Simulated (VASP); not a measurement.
# LuCrF4 (P1) in VASP: single point with PBE

Aim: the single point of LuCrF4 with PBE.

All numbers are computed with VASP 6.6.1; they aren't measurements. Logs are shortened: lines on timing, memory, paths and dates and some standing lists are left out, and cuts for length are marked.

### Step 1. The cell of the first run

The typed cell holds 12 atoms: a = 6.098 Å, b = 6.141 Å, c = 6.091 Å, α = 105.79°, β = 106.97°, γ = 115.94°.

### Step 2. Single point, PBE

INCAR

```
ALGO = Normal
EDIFF = 1E-6
ENCUT = 520
GGA = PE
ISIF = 2
ISMEAR = -1
LASPH = True
LCHARG = False
LREAL = False
LWAVE = False
NBANDS = 77
NELM = 100
PREC = Accurate
SIGMA = 0.1
```

KPOINTS

```
k-points
0
Gamma
  4 4 4
```

POSCAR

```
LuCrF4
1.0
   -3.6896500000      3.6293500000      3.2253320000
    3.7103240000     -3.6439090000      3.2652820000
    3.6686870000      3.6229460000     -3.2418400000
Lu F Cr
2 8 2
Direct
    0.9975470000      0.9949280000      0.0019030000
    0.7474200000      0.2477900000      0.4996400000
    0.5093620000      0.3349830000      0.1801320000
    0.0783200000      0.3982770000      0.3206890000
    0.1522540000      0.3332790000      0.8210960000
    0.0862400000      0.7631230000      0.6827070000
    0.2419800000      0.9210690000      0.3285260000
    0.6746520000      0.4935630000      0.8187260000
    0.5995280000      0.9184170000      0.6756910000
    0.6652150000      0.8460640000      0.1770000000
    0.4949140000      0.4986920000      0.9996460000
    0.2528200000      0.7561460000      0.5036010000
```

Potentials or basis: VASP PAW PBE potentials, release 64 (Lu, F, Cr_pv).

Launch:

```bash
$ cat potpaw_PBE.64/Lu/POTCAR potpaw_PBE.64/F/POTCAR potpaw_PBE.64/Cr_pv/POTCAR > POTCAR
$ mpirun -np 1 vasp_std > vasp.out
```

OUTCAR:

```text
EDIFF = 1E-6
   ENCUT = 520
   GGA = PE
   ISIF = 2
   ISMEAR = -1
   LASPH = True
   LREAL = False
   NELM = 100
   PREC = Accurate

 ion  position               nearest neighbor table
   1  0.998  0.995  0.002-   7 2.40   9 2.40   6 2.42   4 2.43   8 2.48  10 2.50   3 2.52   5 2.56
                            11 3.23  11 3.26
   2  0.747  0.248  0.500-   5 2.38   8 2.40   3 2.40  10 2.43   7 2.49   9 2.49   4 2.51   6 2.56
                            12 3.21  12 3.28
   3  0.509  0.335  0.180-  11 1.69   2 2.40   1 2.52
   4  0.078  0.398  0.321-  12 1.77   1 2.43   2 2.51
   5  0.152  0.333  0.821-  11 1.67   2 2.38   1 2.56
   6  0.086  0.763  0.683-  12 1.70   1 2.42   2 2.56
   7  0.242  0.921  0.329-  12 1.66   1 2.40   2 2.49
   8  0.675  0.494  0.819-  11 1.77   2 2.40   1 2.48
   9  0.600  0.918  0.676-  12 1.69   1 2.40   2 2.49
  10  0.665  0.846  0.177-  11 1.72   2 2.43   1 2.50
  11  0.495  0.499  1.000-   5 1.67   3 1.69  10 1.72   8 1.77   1 3.23   1 3.26
  12  0.253  0.756  0.504-   7 1.66   9 1.69   6 1.70   4 1.77   2 3.21   2 3.28

  LATTYP: Found a triclinic cell.
 ALAT       =    12.0865986629
 B/A-ratio  =     0.6105173356
 C/A-ratio  =     0.5370132189
 COS(alpha) =     0.0063683295
 COS(beta)  =     0.2729799590
 COS(gamma) =     0.9157642798

  Lattice vectors:

 A1 = ( -11.0683720000,  -3.5874240000,  -3.2722160000)
 A2 = (  -7.3790110000,   0.0209630000,  -0.0234420000)
 A3 = (  -0.0206740000,   0.0145590000,  -6.4906140000)

Analysis of symmetry for initial positions (statically):
=====================================================================
 Subroutine PRICEL returns:
 Original cell was already a primitive cell.

 Routine SETGRP: Setting up the symmetry group for a
 triclinic supercell.

 Subroutine GETGRP returns: Found  1 space group operations
 (whereof  1 operations were pure point group operations)
 out of a pool of  2 trial point group operations.

The static configuration has the point symmetry C_1 .

Analysis of symmetry for dynamics (positions and initial velocities):
=====================================================================
 Subroutine PRICEL returns:
 Original cell was already a primitive cell.

 Routine SETGRP: Setting up the symmetry group for a
 triclinic supercell.

 Subroutine GETGRP returns: Found  1 space group operations
 (whereof  1 operations were pure point group operations)
 out of a pool of  2 trial point group operations.

The dynamic configuration has the point symmetry C_1 .

 Subroutine INISYM returns: Found  1 space group operations
 (whereof  1 operations are pure point group operations),
 and found     1 'primitive' translations

----------------------------------------------------------------------------------------

                                     Primitive cell

  volume of cell :     173.6678

  direct lattice vectors                    reciprocal lattice vectors
    -3.689650000  3.629350000  3.225332000    -0.000097718  0.138238489  0.154379021
     3.710324000 -3.643909000  3.265282000     0.135033527  0.000740041  0.153640178
     3.668687000  3.622946000 -3.241840000     0.135912745  0.138279948 -0.000122738

  length of vectors
     6.098234585  6.140573550  6.090527777     0.207226377  0.204548052  0.193890777

  position of ions in fractional coordinates (direct lattice)
     0.997547000  0.994928000  0.001903000
     0.747420000  0.247790000  0.499640000
     0.509362000  0.334983000  0.180132000
     0.078320000  0.398277000  0.320689000
     0.152254000  0.333279000  0.821096000
     0.086240000  0.763123000  0.682707000
     0.241980000  0.921069000  0.328526000
     0.674652000  0.493563000  0.818726000
     0.599528000  0.918417000  0.675691000
     0.665215000  0.846064000  0.177000000
     0.494914000  0.498692000  0.999646000
     0.252820000  0.756146000  0.503601000

  ion indices of the primitive-cell ions
   primitive index   ion index
                 1           1
                 2           2
                 3           3
                 4           4
                 5           5
                 6           6
                 7           7
                 8           8
                 9           9
                10          10
                11          11
                12          12

----------------------------------------------------------------------------------------

 KPOINTS: k-points

Automatic generation of k-mesh.
 Grid dimensions read from file:
 generate k-points for:    4    4    4

 Generating k-lattice:

  Cartesian coordinates                     Fractional coordinates (reciprocal lattice)
    -0.000024429  0.034559622  0.038594755     0.250000000 -0.000000000  0.000000000
     0.033758382  0.000185010  0.038410045    -0.000000000  0.250000000  0.000000000
     0.033978186  0.034569987 -0.000030684     0.000000000  0.000000000  0.250000000

  Length of vectors
     0.051806594  0.051137013  0.048472694

  Shift w.r.t. Gamma in fractional coordinates (k-lattice)
     0.000000000  0.000000000  0.000000000

 Subroutine IBZKPT returns following result:
 ===========================================

 Found     36 irreducible k-points:

 Following reciprocal coordinates:
            Coordinates               Weight
  0.000000  0.000000  0.000000      1.000000
  0.250000 -0.000000 -0.000000      2.000000
  0.500000 -0.000000 -0.000000      1.000000
  0.000000  0.250000 -0.000000      2.000000
  0.250000  0.250000  0.000000      2.000000
  0.500000  0.250000 -0.000000      2.000000
[... 16 lines left out ...]
  0.000000 -0.250000  0.250000      2.000000
  0.250000 -0.250000  0.250000      2.000000
 [... further k-points ...]
   k-points           NKPTS =     36   k-points in BZ     NKDIM =     36   number of bands    NBANDS=     77
   number of dos      NEDOS =    301   number of ions     NIONS =     12
   total plane-waves  NPLWV = 110592
   dimension x,y,z NGX =    48 NGY =   48 NGZ =   48
   dimension x,y,z NGXF=    96 NGYF=   96 NGZF=   96
   ions per type =               2   8   2
   NGX,Y,Z   is equivalent  to a cutoff of  13.09, 13.00, 13.10 a.u.
   NGXF,Y,Z  is equivalent  to a cutoff of  26.17, 25.99, 26.20 a.u.
 SYSTEM =  unknown system
   PREC   = accura    normal or accurate (medium, high low for compatibility)
   ISTART =      0    job   : 0-new  1-cont  2-samecut
   ICHARG =      2    charge: 1-file 2-atom 10-const
   ISPIN  =      1    spin polarized calculation?
   LNONCOLLINEAR =      F non collinear calculations
   LSORBIT =      F    spin-orbit coupling
   LASPH  =      T    aspherical Exc in radial PAW
   ENCUT  =  520.0 eV  38.22 Ry    6.18 a.u.  11.34 11.42 11.32*2*pi/ulx,y,z
   NELM   =    100;   NELMIN=  2; NELMDL= -5     # of ELM steps
   EDIFF  = 0.1E-05   stopping-criterion for ELM
   LREAL  =      F    real-space projection
[... 7 lines left out ...]
   TEBEG  =    0.0;   TEEND  =   0.0 temperature during run
   PSTRESS=    0.0 pullay stress
   NELECT =     130.0000    total number of electrons
   NUPDOWN=      -1.0000    fix difference up-down
   EMIN   =  10.00;   EMAX   =-10.00  energy-range for DOS
   EFERMI =   0.00;   METHOD = LEGACY
   ISMEAR =    -1;   SIGMA  =   0.10  broadening in eV -4-tet -1-fermi 0-gaus
   EFERMI_NEDOS =   21; number of points for ismear=-14 and -15
   IALGO  =     38    algorithm
   IMIX   =      4    mixing-type and parameters
     AMIX     =   0.40;   BMIX     =  1.00
     AMIX_MAG =   1.60;   BMIX_MAG =  1.00
  volume/ion in A,a.u.               =      14.47        97.66
  Fermi-wavevector in a.u.,A,eV,Ry     =   1.486447  2.808978 30.062420  2.209526
  Thomas-Fermi vector in A             =   2.599732
   LORBIT       =      0    0 simple, 1 ext, 2 COOP (PROOUT), +10 PAW based schemes
   GGA     = PE    functional components
   LHFCALC =     F    Hartree Fock is set to
   AEXX    =    0.0000 exact exchange contribution
   IVDW    =     0    specifies the selected vdW correction
   LEPSILON=     F    determine dielectric tensor
   LRPA    =     F    only Hartree local field effects (RPA)
 non-spin polarized calculation
  energy-cutoff  :      520.00
  volume of cell :      173.67
 maximum number of plane-waves:      4697
 NGX is ok and might be reduce to    48
   NGX = 23   NGY = 23   NGZ = 23

 number of electron     129.9999999 magnetization

 Free energy of the ion-electron system (eV)
  ---------------------------------------------------
  ext. energy  EPLUGINS =         0.00000000
  ---------------------------------------------------
  free energy    TOTEN  =       -62.25160486 eV

  energy without entropy =      -61.79441752  energy(sigma->0) =      -62.02301119

 E-fermi :   5.5783     XC(G=0):  -9.9280

 val. band max:        5.5772133342   @ k =   0.5000   0.5000   0.5000
 cond. band min:       5.5815737423   @ k =   0.0000  -0.2500   0.2500
 fundamental gap:      0.0043604081
 Fermi energy:         5.5783005164

 k-point     1 :       0.0000    0.0000    0.0000
  band No.  band energies     occupation
      1     -53.9426      2.00000
      2     -53.9364      2.00000
      3     -38.7121      2.00000
      4     -38.6503      2.00000
      5     -38.5136      2.00000
      6     -38.4946      2.00000
[... 69 lines left out ...]
     76       7.1363      0.00000
     77       7.1627      0.00000

 k-point     2 :       0.2500   -0.0000   -0.0000
  band No.  band energies     occupation
      1     -53.9424      2.00000
      2     -53.9366      2.00000
      3     -38.7119      2.00000
      4     -38.6502      2.00000
      5     -38.5135      2.00000
      6     -38.4946      2.00000
[... 69 lines left out ...]
     76       7.0683      0.00000
     77       7.1616      0.00000
[... 1678 lines left out ...]
     76       7.0588      0.00000
     77       7.1728      0.00000

 k-point    24 :       0.2500   -0.2500    0.2500
  band No.  band energies     occupation
      1     -53.9423      2.00000
      2     -53.9367      2.00000
      3     -38.7121      2.00000
      4     -38.6503      2.00000
      5     -38.5135      2.00000
      6     -38.4946      2.00000
[... 69 lines left out ...]
     76       7.0912      0.00000
     77       7.2439      0.00000

 [... further k-points ...]

------------------------ aborting loop because EDIFF is reached ----------------------------------------

  FORCE on cell =-STRESS in cart. coord.  units (eV):
  Direction    XX          YY          ZZ          XY          YZ          ZX
  --------------------------------------------------------------------------------------
  -------------------------------------------------------------------------------------
  Total       16.3158541     25.1582968     37.0060126     -0.4092556     -0.3912648     -0.5361170
  in kB      150.5223848    232.0985959    341.4000419     -3.7755993     -3.6096247     -4.9459625
  external PRESSURE =     241.3403409 kB  Pullay stress =       0.0000000 kB

 VOLUME and BASIS-vectors are now :
 -----------------------------------------------------------------------------
  energy-cutoff  :      520.00
  volume of cell :      173.67
      direct lattice vectors                 reciprocal lattice vectors
    -3.689650000  3.629350000  3.225332000    -0.000097718  0.138238489  0.154379021
     3.710324000 -3.643909000  3.265282000     0.135033527  0.000740041  0.153640178
     3.668687000  3.622946000 -3.241840000     0.135912745  0.138279948 -0.000122738

 POSITION                                       TOTAL-FORCE (eV/Angst)
 -----------------------------------------------------------------------------------
      0.01789      0.00191      6.45997         0.044846      0.021246     -0.128501
     -0.00531      3.61989      1.60003        -0.029688     -0.041242      0.185836
      0.02438      1.28061      2.15272        -0.001661      5.110900     -4.669215
      2.36527     -0.00520      0.51347        -3.275261      0.096395     -3.421507
      3.68715      2.31293     -1.08254        -0.006562     -5.558565     -5.022266
      5.01788      0.00565      0.55674         4.652721      0.026533     -4.624677
      3.72990     -1.28783      2.72299         0.029790     -5.773407      5.280820
      2.34570      3.61625      1.13342        -3.317176      0.049541      3.427413
      3.67447      1.27726      2.74209        -0.285298      5.118480      4.750975
      1.33412     -0.02742      4.33437         4.387383     -0.009639      4.258271
      3.69164      3.60069     -0.01606        -1.050757      0.412982      2.297204
      3.72028     -0.01324      1.65186        -1.148337      0.546775     -2.334354
 -----------------------------------------------------------------------------------
    total drift:                               -0.000395      0.001938      0.001327

  FREE ENERGIE OF THE ION-ELECTRON SYSTEM (eV)
  ---------------------------------------------------
  free  energy   TOTEN  =       -62.2516048581 eV

  energy  without entropy=      -61.7944175217  energy(sigma->0) =      -62.02301119
```

Run time: 14 min. Hardware: 1 thread of AMD EPYC 7R13 (Zen 3), shared host; peak memory 0.56 GiB.

Results:

```yaml
Free_energy: -62.2516 eV
Pressure: 24.1 GPa
Largest_force: 7.824 eV/Å
Band_gap_on_the_k_mesh: zero (bands 65 and 66 overlap by 0.23 eV)
```

Forces in eV/Å, atoms in the order of the input:
```
Lu   0.045  0.021 -0.129
Lu  -0.030 -0.041  0.186
F   -0.002  5.111 -4.669
F   -3.275  0.096 -3.422
F   -0.007 -5.559 -5.022
F    4.653  0.027 -4.625
F    0.030 -5.773  5.281
F   -3.317  0.050  3.427
F   -0.285  5.118  4.751
F    4.387 -0.010  4.258
Cr  -1.051  0.413  2.297
Cr  -1.148  0.547 -2.334
```

Caveat: the cell stands under pressure; spin-orbit coupling is left out, which moves the levels of the heavy elements; the run has no spin polarisation; semilocal functionals often make such compounds metallic where correlation or magnetic order opens a gap, which also shifts bond lengths; forces of over 1 eV/Å act on the atoms, so gaps and moduli don't describe the material at rest. Spin polarisation is off, so any magnetic state and its effect on volume and gap are missing.
